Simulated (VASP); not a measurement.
The system is Ag.

```
CELL_PARAMETERS angstrom
2.88889 0.00000 0.00000
1.44444 2.50185 0.00000
1.44444 0.83395 2.35876
ATOMIC_POSITIONS crystal
Ag 0.00000 0.00000 0.00000
```

| Quantity | Value |
| --- | --- |
| Program | VASP 6.6.1 |
| Task | relaxation of volume and atoms at fixed shape |
| Functional | PBEsol |
| Potentials or basis | VASP PAW PBE potentials, release 64 (Ag) |
| Cutoff | 500 eV |
| k mesh | 9 × 9 × 9 |
| Occupations | fermi-dirac, width 0.1 eV |
| Spin | no spin polarisation |

At the start: pressure -2.9 GPa; volume 17.05 Å³/atom.

Q: Where does the relaxation end?

A: Over 3 steps the energy falls by 4.2 meV/atom and the volume is 16.60 Å³/atom (-2.6 %); space group Fm-3m (No. 225, to 0.05 Å).

The path:
```tsv
step	energy change (eV)	largest force (eV/Å)	pressure (GPa)	volume (Å³)
1	0.0000	0.0000	-2.91	17.05
2	-0.0019	0.0000	2.37	16.29
3	-0.0042	0.0000	0.00	16.60
```

Final structure:
```yaml
crystal:
  lattice:
    - [2.86356, 0.00000, 0.00000]
    - [1.43178, 2.47992, 0.00000]
    - [1.43178, 0.82664, 2.33809]
  atoms:
    - { symbol: Ag, position: [0.00000, 0.00000, 0.00000] }
```

Caveat: the PAW data sets were made with another functional, which shifts forces and pressure a little.

Cost: the PBEsol cell relaxation behind this took 12 s of wall time on one MPI rank of AMD EPYC 7R13 (Zen 3). Launch command: `mpirun -np 1 vasp_std > vasp.out`. The host was shared with other jobs.
